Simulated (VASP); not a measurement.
A run of VASP 6.6.1:

Contents of INCAR:

```
SYSTEM = BN
PREC = Accurate
ENCUT = 600
EDIFF = 1E-6
ISMEAR = 0
SIGMA = 0.02
LREAL = .FALSE.
LASPH = .TRUE.
NELM = 120
ALGO = Normal
ISIF = 2
LWAVE = .FALSE.
LCHARG = .TRUE.
LELF = .TRUE.
LVHAR = .TRUE.
NBANDS = 11
GGA_COMPAT = .FALSE.
```

File KPOINTS:

```
Automatic mesh
0
G
  12 12 12
  0 0 0
```

POSCAR

```
BN
1.0
    0.0000000000      3.6574984845      2.2310089945
    1.2927231818      0.0000000000      2.2310089945
    1.2927231818      3.6574984845      0.0000000000
B N
1 1
Direct
   -0.0068762661     -0.0068762661      1.0068762661
    0.6735762561      0.6735762561      0.3264237439
```

Potentials or basis: VASP PAW LDA potentials, release 64 (B, N).

Command:

```bash
$ cat potpaw_LDA.64/B/POTCAR potpaw_LDA.64/N/POTCAR > POTCAR
$ mpirun -np 1 vasp_std > vasp.out
```

Hardware: 1 thread of Intel(R) Xeon(R) Platinum 8259CL CPU @ 2.50GHz (Skylake/Cascade Lake) (shared host).

Problem. How long does it take, and how much memory?

Solution. Wall time 69 s on 1 thread of Intel(R) Xeon(R) Platinum 8259CL CPU @ 2.50GHz (Skylake/Cascade Lake) (shared host), peak memory 0.2 GiB. Counts: scf iterations 13, k points 280.
